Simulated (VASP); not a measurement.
# Bi2B3Br (R3m) in VASP: relaxation of cell and atoms with PBE

Aim: the relaxation of cell and atoms of Bi2B3Br with PBE.

All numbers are computed with VASP 6.6.1; they aren't measurements. Logs are shortened: lines on timing, memory, paths and dates and some standing lists are left out, and cuts for length are marked.

### Step 1. The cell of the first run

Symmetry: R3m, No. 160, trigonal system. Conventional cell: a = 6.607 Å, b = 6.607 Å, c = 10.625 Å, α = 90.00°, β = 90.00°, γ = 120.00°. B (site symmetry m) has 1 Br at 1.49 Å within 2.0 Å. Bi (site symmetry 3m) has 3 B at 2.46 Å and 1 Br at 2.85 Å within 3.2 Å. Bi (site symmetry 3m) has 9 B at 2.95 to 3.47 Å and 4 Br at 3.22 to 3.83 Å and 3 Bi at 3.95 Å within 4.0 Å. Within 2.0 Å of Br (site symmetry 3m) lie 3 B at 1.49 Å.

The cell was generated, and may not be a known phase.

### Step 2. Relaxation of cell and atoms, PBE

INCAR

```
  ALGO = Normal
  EDIFF = 1E-7
  EDIFFG = -0.04
  ENCUT = 1230
  GGA = PE
  GGA_COMPAT = False
  IBRION = 2
  ISIF = 3
  ISMEAR = 0
  LASPH = True
  LCHARG = False
  LREAL = False
  LWAVE = False
  NELM = 120
  NELMIN = 4
  NSW = 90
  PREC = Accurate
  SIGMA = 0.1
```

KPOINTS

```
k-points
0
Gamma
  3 3 3
```

POSCAR

```
Bi2B3Br
1.0
    3.3036817200      1.9073815300      3.5418033300
   -3.3036817200      1.9073815300      3.5418033300
    0.0000000000     -3.8147630600      3.5418033300
B Bi Br
3 2 1
Direct
    0.1445593600      0.7879056100      0.1445593600
    0.1445593600      0.1445593600      0.7879056100
    0.7879056100      0.1445593600      0.1445593600
    0.3506147400      0.3506147400      0.3506147400
    0.7794442800      0.7794442800      0.7794442800
    0.0824475200      0.0824475200      0.0824475200
```

Potentials or basis: VASP PAW PBE potentials, release 64 (B_h, Bi_d, Br).

Run with:

```bash
$ cat potpaw_PBE.64/B_h/POTCAR potpaw_PBE.64/Bi_d/POTCAR potpaw_PBE.64/Br/POTCAR > POTCAR
$ mpirun -np 1 vasp_std > vasp.out
```

OUTCAR:

```text
EDIFF = 1E-7
   EDIFFG = -0.04
   ENCUT = 1230
   GGA = PE
   IBRION = 2
   ISIF = 3
   ISMEAR = 0
   LASPH = True
   LREAL = False
   NELM = 120
   NELMIN = 4
   NSW = 90
   PREC = Accurate

 ion  position               nearest neighbor table
   1  0.145  0.788  0.145-   6 1.49   4 2.46
   2  0.145  0.145  0.788-   6 1.49   4 2.46
   3  0.788  0.145  0.145-   6 1.49   4 2.46
   4  0.351  0.351  0.351-   2 2.46   1 2.46   3 2.46   6 2.85
   5  0.779  0.779  0.779-   6 3.22
   6  0.082  0.082  0.082-   2 1.49   1 1.49   3 1.49   4 2.85   5 3.22

  LATTYP: Found a trigonal (rhomboedric) cell.
 ALAT       =     5.2054575242
 COS(alpha) =     0.1944201732

  Lattice vectors:

 A1 = (   3.3036817200,   1.9073815300,   3.5418033300)
 A2 = (  -3.3036817200,   1.9073815300,   3.5418033300)
 A3 = (   0.0000000000,  -3.8147630600,   3.5418033300)

Analysis of symmetry for initial positions (statically):
=====================================================================
 Subroutine PRICEL returns:
 Original cell was already a primitive cell.

 Routine SETGRP: Setting up the symmetry group for a
 trigonal (rhombohedral) supercell.

 Subroutine GETGRP returns: Found  6 space group operations
 (whereof  6 operations were pure point group operations)
 out of a pool of 12 trial point group operations.

The static configuration has the point symmetry C_3v.

Analysis of symmetry for dynamics (positions and initial velocities):
=====================================================================
 Subroutine PRICEL returns:
 Original cell was already a primitive cell.

 Routine SETGRP: Setting up the symmetry group for a
 trigonal (rhombohedral) supercell.

 Subroutine GETGRP returns: Found  6 space group operations
 (whereof  6 operations were pure point group operations)
 out of a pool of 12 trial point group operations.

The dynamic configuration has the point symmetry C_3v.

 Subroutine INISYM returns: Found  6 space group operations
 (whereof  6 operations are pure point group operations),
 and found     1 'primitive' translations

----------------------------------------------------------------------------------------

                                     Primitive cell

  volume of cell :     133.9095

  direct lattice vectors                    reciprocal lattice vectors
     3.303681720  1.907381530  3.541803330     0.151346299  0.087379826  0.094114015
    -3.303681720  1.907381530  3.541803330    -0.151346299  0.087379826  0.094114015
     0.000000000 -3.814763060  3.541803330     0.000000000 -0.174759652  0.094114015

  length of vectors
     5.205457524  5.205457524  5.205457524     0.198490262  0.198490262  0.198490262

  position of ions in fractional coordinates (direct lattice)
     0.144559360  0.787905610  0.144559360
     0.144559360  0.144559360  0.787905610
     0.787905610  0.144559360  0.144559360
     0.350614740  0.350614740  0.350614740
     0.779444280  0.779444280  0.779444280
     0.082447520  0.082447520  0.082447520

  ion indices of the primitive-cell ions
   primitive index   ion index
                 1           1
                 2           2
                 3           3
                 4           4
                 5           5
                 6           6

----------------------------------------------------------------------------------------

 KPOINTS: k-points

Automatic generation of k-mesh.
 Grid dimensions read from file:
 generate k-points for:    3    3    3

 Generating k-lattice:

  Cartesian coordinates                     Fractional coordinates (reciprocal lattice)
     0.050448766  0.029126609  0.031371338     0.333333333  0.000000000  0.000000000
    -0.050448766  0.029126609  0.031371338     0.000000000  0.333333333  0.000000000
     0.000000000 -0.058253217  0.031371338     0.000000000  0.000000000  0.333333333

  Length of vectors
     0.066163421  0.066163421  0.066163421

  Shift w.r.t. Gamma in fractional coordinates (k-lattice)
     0.000000000  0.000000000  0.000000000

 Subroutine IBZKPT returns following result:
 ===========================================

 Found      6 irreducible k-points:

 Following reciprocal coordinates:
            Coordinates               Weight
  0.000000  0.000000  0.000000      1.000000
  0.333333  0.000000  0.000000      6.000000
  0.333333  0.333333  0.000000      6.000000
 -0.333333  0.333333  0.000000      6.000000
  0.333333  0.333333  0.333333      2.000000
 -0.333333  0.333333  0.333333      6.000000
   k-points           NKPTS =      6   k-points in BZ     NKDIM =      6   number of bands    NBANDS=     27
   number of dos      NEDOS =    301   number of ions     NIONS =      6
   total plane-waves  NPLWV = 216000
   dimension x,y,z NGX =    60 NGY =   60 NGZ =   60
   dimension x,y,z NGXF=   120 NGYF=  120 NGZF=  120
   ions per type =               3   2   1
   NGX,Y,Z   is equivalent  to a cutoff of  19.16, 19.16, 19.16 a.u.
   NGXF,Y,Z  is equivalent  to a cutoff of  38.32, 38.32, 38.32 a.u.
 SYSTEM =  unknown system
   PREC   = accura    normal or accurate (medium, high low for compatibility)
   ISTART =      0    job   : 0-new  1-cont  2-samecut
   ICHARG =      2    charge: 1-file 2-atom 10-const
   ISPIN  =      1    spin polarized calculation?
   LNONCOLLINEAR =      F non collinear calculations
   LSORBIT =      F    spin-orbit coupling
   LASPH  =      T    aspherical Exc in radial PAW
   ENCUT  = 1230.0 eV  90.40 Ry    9.51 a.u.  14.89 14.89 14.89*2*pi/ulx,y,z
   NELM   =    120;   NELMIN=  4; NELMDL= -5     # of ELM steps
   EDIFF  = 0.1E-06   stopping-criterion for ELM
   LREAL  =      F    real-space projection
   EDIFFG = -.4E-01   stopping-criterion for IOM
   NSW    =     90    number of steps for IOM
   IBRION =      2    ionic relax: 0-MD 1-quasi-New 2-CG
   NFREE  =      1    steps in history (QN), initial steepest desc. (CG)
   ISIF   =      3    stress and relaxation
   ISYM   =      2    0-nonsym 1-usesym 2-fastsym
   POTIM  = 0.5000    time-step for ionic-motion
   TEBEG  =    0.0;   TEEND  =   0.0 temperature during run
   PSTRESS=    0.0 pullay stress
   NELECT =      46.0000    total number of electrons
   NUPDOWN=      -1.0000    fix difference up-down
   EMIN   =  10.00;   EMAX   =-10.00  energy-range for DOS
   EFERMI =   0.00;   METHOD = LEGACY
   ISMEAR =     0;   SIGMA  =   0.10  broadening in eV -4-tet -1-fermi 0-gaus
   EFERMI_NEDOS =   21; number of points for ismear=-14 and -15
   IALGO  =     38    algorithm
   IMIX   =      4    mixing-type and parameters
     AMIX     =   0.40;   BMIX     =  1.00
     AMIX_MAG =   1.60;   BMIX_MAG =  1.00
  volume/ion in A,a.u.               =      22.32       150.61
  Fermi-wavevector in a.u.,A,eV,Ry     =   1.146543  2.166652 17.885681  1.314560
  Thomas-Fermi vector in A             =   2.283227
   LORBIT       =      0    0 simple, 1 ext, 2 COOP (PROOUT), +10 PAW based schemes
   GGA     = PE    functional components
   LHFCALC =     F    Hartree Fock is set to
   AEXX    =    0.0000 exact exchange contribution
   IVDW    =     0    specifies the selected vdW correction
   LEPSILON=     F    determine dielectric tensor
   LRPA    =     F    only Hartree local field effects (RPA)
 conjugate gradient relaxation of ions
 non-spin polarized calculation
 Gauss-broadening in eV      SIGMA  =   0.10
  energy-cutoff  :     1230.00
  volume of cell :      133.91
 maximum number of plane-waves:     13133
   NGX = 29   NGY = 29   NGZ = 29

--------------------------------------- Ionic step        1  -------------------------------------------

 number of electron      46.0000000 magnetization

 Free energy of the ion-electron system (eV)
  ---------------------------------------------------
  ext. energy  EPLUGINS =         0.00000000
  ---------------------------------------------------
  free energy    TOTEN  =        -5.97828773 eV

  energy without entropy =       -5.93894395  energy(sigma->0) =       -5.95861584

 E-fermi :   5.2058     XC(G=0):  -9.2269

 val. band max:        5.2014753246   @ k =   0.3333   0.3333   0.0000
 cond. band min:       5.2329696639   @ k =  -0.3333   0.3333   0.3333
 fundamental gap:      0.0314943393
 Fermi energy:         5.2058477795

 k-point     1 :       0.0000    0.0000    0.0000
  band No.  band energies     occupation
      1     -18.1484      2.00000
      2     -17.9022      2.00000
      3     -17.9022      2.00000
      4     -17.8330      2.00000
      5     -17.8330      2.00000
      6     -17.8287      2.00000
[... 282 lines left out ...]
  FREE ENERGIE OF THE ION-ELECTRON SYSTEM (eV)
  ---------------------------------------------------
  free  energy   TOTEN  =        -9.2062611886 eV

  energy  without entropy=       -9.1713467977  energy(sigma->0) =       -9.18880399

[... ionic steps 4 to 22 ...]

--------------------------------------- Ionic step       23  -------------------------------------------

 number of electron      46.0000000 magnetization

------------------------ aborting loop because EDIFF is reached ----------------------------------------

  FORCE on cell =-STRESS in cart. coord.  units (eV):
  Direction    XX          YY          ZZ          XY          YZ          ZX
  --------------------------------------------------------------------------------------
  -------------------------------------------------------------------------------------
  Total       -0.0265989     -0.0265989      0.0949166      0.0000000     -0.0000000      0.0000000
  in kB       -0.3089452     -0.3089452      1.1024540      0.0000000     -0.0000000      0.0000000
  external PRESSURE =       0.1615212 kB  Pullay stress =       0.0000000 kB
[... 65 lines left out ...]
  energy  without entropy=      -20.7230486774  energy(sigma->0) =      -20.73580667

--------------------------------------- Ionic step       25  -------------------------------------------

 number of electron      46.0000000 magnetization

 Free energy of the ion-electron system (eV)
  ---------------------------------------------------
  ext. energy  EPLUGINS =         0.00000000
  ---------------------------------------------------
  free energy    TOTEN  =       -20.74865903 eV

  energy without entropy =      -20.72277687  energy(sigma->0) =      -20.73571795

 E-fermi :   5.2438     XC(G=0):  -9.3068

 val. band max:        5.2123543973   @ k =  -0.3333   0.3333   0.3333
 cond. band min:       5.3403252826   @ k =   0.0000   0.0000   0.0000
 fundamental gap:      0.1279708853
 Fermi energy:         5.2437682808

 k-point     1 :       0.0000    0.0000    0.0000
  band No.  band energies     occupation
      1     -17.7462      2.00000
      2     -17.7462      2.00000
      3     -17.6687      2.00000
      4     -17.6687      2.00000
      5     -17.6504      2.00000
      6     -17.6304      2.00000
[... 202 lines left out ...]
  FREE ENERGIE OF THE ION-ELECTRON SYSTEM (eV)
  ---------------------------------------------------
  free  energy   TOTEN  =       -20.7486590309 eV

  energy  without entropy=      -20.7227768662  energy(sigma->0) =      -20.73571795

 reached required accuracy - stopping structural energy minimisation
```

Wall time 35 min (1 thread of AMD EPYC 7R43 (Zen 3), shared host); peak memory 0.56 GiB.

What came out:

| Item | Value |
| --- | --- |
| Free energy | -20.7487 eV |
| Relaxed volume | 22.91 Å³/atom |
| Relaxed cell | a = 5.364 Å, b = 5.364 Å, c = 5.364 Å, α = 72.98°, β = 72.98°, γ = 72.98° |
| Space group after relaxing (to 0.1 Å) | R3m (No. 160) |
| Pressure after relaxing | 0.0 GPa |
| Largest force after relaxing | 0.040 eV/Å |
| Band gap on the k mesh | zero (bands 23 and 24 overlap by 0.55 eV) |

Forces in eV/Å, atoms in the order of the input:
```
B   -0.030  0.018  0.013
B    0.000 -0.035  0.013
B    0.030  0.018  0.013
Bi   0.000  0.000  0.012
Bi   0.000  0.000 -0.040
Br   0.000  0.000 -0.010
```

Final structure:
```yaml
crystal:
  lattice:
    - [3.18992, 1.84170, 3.89927]
    - [-3.18992, 1.84170, 3.89927]
    - [0.00000, -3.68340, 3.89927]
  atoms:
    - { symbol: B, position: [0.12274, 0.69671, 0.12274] }
    - { symbol: B, position: [0.12274, 0.12274, 0.69671] }
    - { symbol: B, position: [0.69671, 0.12274, 0.12274] }
    - { symbol: Bi, position: [0.41827, 0.41827, 0.41827] }
    - { symbol: Bi, position: [0.82081, 0.82081, 0.82081] }
    - { symbol: Br, position: [0.10825, 0.10825, 0.10825] }
```

Levels at points of the mesh, in eV from the Fermi level:
| k point | band 21 | band 22 | band 23 | band 24 | band 25 | band 26 |
| --- | --- | --- | --- | --- | --- | --- |
| (0.00, 0.00, 0.00) | -2.27 | -1.90 | 0.10 | 0.10 | 0.67 | 0.67 |

Caveat: the k points lie up to 0.42 Å⁻¹ apart in the final cell, too coarse for converged energies and pressures of a metal; spin-orbit coupling is left out, which moves the levels of the heavy elements.

The gap in the log of VASP goes by the Fermi energy; the results here count the filled bands.